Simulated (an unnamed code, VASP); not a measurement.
# BiSb4 in VASP and in the unnamed code

```
Sb Bi
1.0
     2.67105    1.54213    7.55447
    -2.67105    1.54213    7.55447
     0.00000   -3.08426    7.55447
Sb Bi
4 1
Direct
  0.20253 0.20253 0.20253
  0.79747 0.79747 0.79747
  0.66901 0.66901 0.66901
  0.33099 0.33099 0.33099
  0.50000 0.50000 0.50000
```

Alike in both runs: functional PBE; k mesh 4 × 4 × 4; occupations gaussian, width 0.2 eV; no spin polarisation.

The unnamed code relaxed the structure, and its values are those at the end. VASP's run is a single point on that final structure, the one shown.

```csv
,VASP,unnamed code
version,VASP 6.6.1,unnamed code
potentials or method,"VASP PAW PBE potentials, release 64 (Sb, Bi_d)","scalar-relativistic, plane waves, PAW"
plane-wave cutoff (eV),520,420
valence electrons in the cell,35,75
```

VASP gave:

| Property | Result |
| --- | --- |
| gap on the k mesh at the Fermi level (eV) | none |
| pressure (GPa) | 0.2 |
| rms of the force components (eV/Å) | 0.008 |

**Question.** What did the unnamed code give for the same quantities?

**Answer.** gap on the k mesh at the Fermi level (eV): none; pressure (GPa): 0.3; rms of the force components (eV/Å): 0.017.

A gap of «none» marks a metal or a gap that the smearing closes. VASP's potentials hold 35 valence electrons a cell and the unnamed code's 75, so a difference there can come from the potentials and not from the codes.

Spin-orbit coupling is off throughout.

Cost of the runs:

- unnamed code: 45 s of wall time on 1 thread of an Arm Neoverse V2, started by `dft run input.yaml --threads 1 --pin off --max-ram 2560MiB --backend cpu --events-out ev --progress --plain --runs-dir out`.

Each run was timed once on a shared host, so it is rough. The unnamed code's time covers its whole relaxation, of 9 steps. The unnamed code was a development build.
